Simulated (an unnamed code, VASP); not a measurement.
SiO2 in VASP and in the unnamed code

INCAR

```
PREC     = Accurate       # precision mode
ENCUT    = 600            # plane-wave cutoff, eV
EDIFF    = 1E-6           # SCF threshold, eV
ISMEAR   = 0              # smearing method
SIGMA    = 0.1            # smearing width, eV
LREAL    = F              # projectors in reciprocal space
LASPH    = T              # aspherical terms in the spheres
NELM     = 120            # most SCF steps
ALGO     = Normal         # electronic algorithm
ISIF     = 2              # what is computed and relaxed
LWAVE    = F              # write WAVECAR
LCHARG   = T              # write CHGCAR
GGA      = CA             # functional
LELF     = T              # ELF
LVHAR    = T            
NBANDS   = 63             # bands
GGA_COMPAT= F
```

File KPOINTS:

```
regular mesh
0
Gamma
  3 3 3
```

POSCAR

```
SiO2
1.0
    6.2458945477      3.6060688985      2.3708512724
   -6.2458945477      3.6060688985      2.3708512724
    0.0000000000     -7.2121377969      2.3708512724
Si O
6 12
Direct
    0.2143806700      0.7297475400      0.9429976900
    0.7297475400      0.9429976900      0.2143806700
    0.7856193300      0.2702524600      0.0570023100
    0.2702524600      0.0570023100      0.7856193300
    0.9429976900      0.2143806700      0.7297475400
    0.0570023100      0.7856193300      0.2702524600
    0.5369346000      0.2227073900      0.9700249600
    0.8342090300      0.1565717000      0.1961093700
    0.0299750400      0.4630654000      0.7772926100
    0.4630654000      0.7772926100      0.0299750400
    0.8038906300      0.1657909700      0.8434283000
    0.8434283000      0.8038906300      0.1657909700
    0.1565717000      0.1961093700      0.8342090300
    0.1657909700      0.8434283000      0.8038906300
    0.1961093700      0.8342090300      0.1565717000
    0.7772926100      0.0299750400      0.4630654000
    0.2227073900      0.9700249600      0.5369346000
    0.9700249600      0.5369346000      0.2227073900
```

Input for the unnamed code:

```yaml
crystal:
  lattice:
    - [6.2458945477, 3.6060688985, 2.3708512724]
    - [-6.2458945477, 3.6060688985, 2.3708512724]
    - [0.0, -7.2121377969, 2.3708512724]
  atoms:
    - { symbol: Si, position: [0.21438067, 0.72974754, 0.94299769] }
    - { symbol: Si, position: [0.72974754, 0.94299769, 0.21438067] }
    - { symbol: Si, position: [0.78561933, 0.27025246, 0.05700231] }
    - { symbol: Si, position: [0.27025246, 0.05700231, 0.78561933] }
    - { symbol: Si, position: [0.94299769, 0.21438067, 0.72974754] }
    - { symbol: Si, position: [0.05700231, 0.78561933, 0.27025246] }
    - { symbol: O, position: [0.5369346, 0.22270739, 0.97002496] }
    - { symbol: O, position: [0.83420903, 0.1565717, 0.19610937] }
    - { symbol: O, position: [0.02997504, 0.4630654, 0.77729261] }
    - { symbol: O, position: [0.4630654, 0.77729261, 0.02997504] }
    - { symbol: O, position: [0.80389063, 0.16579097, 0.8434283] }
    - { symbol: O, position: [0.8434283, 0.80389063, 0.16579097] }
    - { symbol: O, position: [0.1565717, 0.19610937, 0.83420903] }
    - { symbol: O, position: [0.16579097, 0.8434283, 0.80389063] }
    - { symbol: O, position: [0.19610937, 0.83420903, 0.1565717] }
    - { symbol: O, position: [0.77729261, 0.02997504, 0.4630654] }
    - { symbol: O, position: [0.22270739, 0.97002496, 0.5369346] }
    - { symbol: O, position: [0.97002496, 0.5369346, 0.22270739] }
basis:
  ecutwfc: 420
kpoints:
  mp_grid: { grid: [3, 3, 3] }
hamiltonian:
  xc: lda
scf:
  occupations: { method: gaussian, width: 0.1 }
output:
  forces: true
  stress: true
  eigenvalues: true
```

Alike in both runs: task single point; functional LDA; k mesh 3 × 3 × 3; occupations gaussian, width 0.1 eV; no spin polarisation.

|  | VASP | unnamed code |
| --- | --- | --- |
| version | VASP 6.6.1 | unnamed code |
| potentials or method | VASP PAW LDA potentials, release 64 (Si, O), cutoff 600 eV | scalar-relativistic, plane waves, PAW |
| valence electrons in the cell | 96 | 96 |

The unnamed code gave:

```
gap on the k mesh at the Fermi level (eV) : 5.67
least direct gap on the mesh (eV)         : 5.78
pressure (GPa)                            : -1.3
rms of the force components (eV/Å)        : 0.037
```

Question: What did VASP give for the same quantities?

Answer: gap on the k mesh at the Fermi level (eV): 5.67; least direct gap on the mesh (eV): 5.78; pressure (GPa): -1.0; rms of the force components (eV/Å): 0.029.

LDA's correlation is that of Perdew and Zunger in VASP and of Perdew and Wang (1992) in the unnamed code. Atom by atom the forces differ by 0.011 eV/Å (rms over components).

Cost of the runs:

|  | VASP | unnamed code |
| --- | --- | --- |
| wall time | not given | 1.5 s |
| run on | 1 core | 4 threads |
| processor | AMD EPYC 7R13 | Intel Xeon 6975P-C (Granite Rapids) |
| launch command | `mpirun -np 1 vasp_std > vasp.out` | `dft run input.yaml --threads 4 --pin off --max-ram 10240MiB --backend cpu --events-out ev --progress --plain --runs-dir out` |

Each time is that of a single run on a host shared with other jobs, which can slow it. A time includes anything else that the run computed. The unnamed code was a development build.
